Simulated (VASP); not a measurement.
Runs of VASP 6.6.1 on Ta. The structure is that of space group Im-3m (No. 229), or close to it. The cells are those of the table. 

| task | cell | cutoff (eV) | gap on the mesh (eV) | pressure (GPa) |
| --- | --- | --- | --- | --- |
| single point | a = 2.870 Å, angles 109.7, 109.7, 108.9°, 1 atom | 500 | none | -5.8 |
| single point | a = 2.841 Å, angles 108.9, 108.9, 110.6°, 1 atom | 500 | none | (a) |
| electric field gradients | a = 2.851 Å, angles 109.2, 109.2, 110.0°, 1 atom | 400 | none | -2.0 |
| electric field gradients | a = 2.870 Å, angles 109.7, 109.7, 108.9°, 1 atom | 400 | none | -5.8 |
| electric field gradients | a = 2.851 Å, angles 109.2°, 1 atom | 400 | none | -3.9 |
| single point | a = 2.870 Å, angles 109.7°, 1 atom | 500 | none | -3.9 |
| single point | a = 2.851 Å, angles 109.2, 109.2, 110.0°, 1 atom | 500 | none | -1.9 |
| single point | a = 2.851 Å, angles 109.2°, 1 atom | 500 | none | -3.9 |

Alike in all rows: level PBEsol; potentials or basis VASP PAW PBE potentials, release 64 (Ta_pv); no spin polarisation; k mesh 15 × 15 × 15; smearing fermi-dirac 0.05 eV.

Task: Fill in the values left out.

Result: (a) 0.2.

Caveats: the PAW data sets were made with another functional, which shifts forces and pressure a little; spin-orbit coupling is left out, which moves the levels of the heavy elements; the cell stands under tension (at least some runs).

A k mesh can miss the band edges, and the runs leave out spin-orbit coupling on Ta.

A gap of «none» marks levels without a gap at the run's occupations.

Cost: 8 timed runs behind this needed 25 to 54 s of wall time each (median 32 s), on one MPI rank of Intel Xeon (Emerald Rapids) or Intel Xeon 8481C. Launch command: `mpirun -np 1 vasp_std > vasp.out`. The hosts were shared with other jobs.
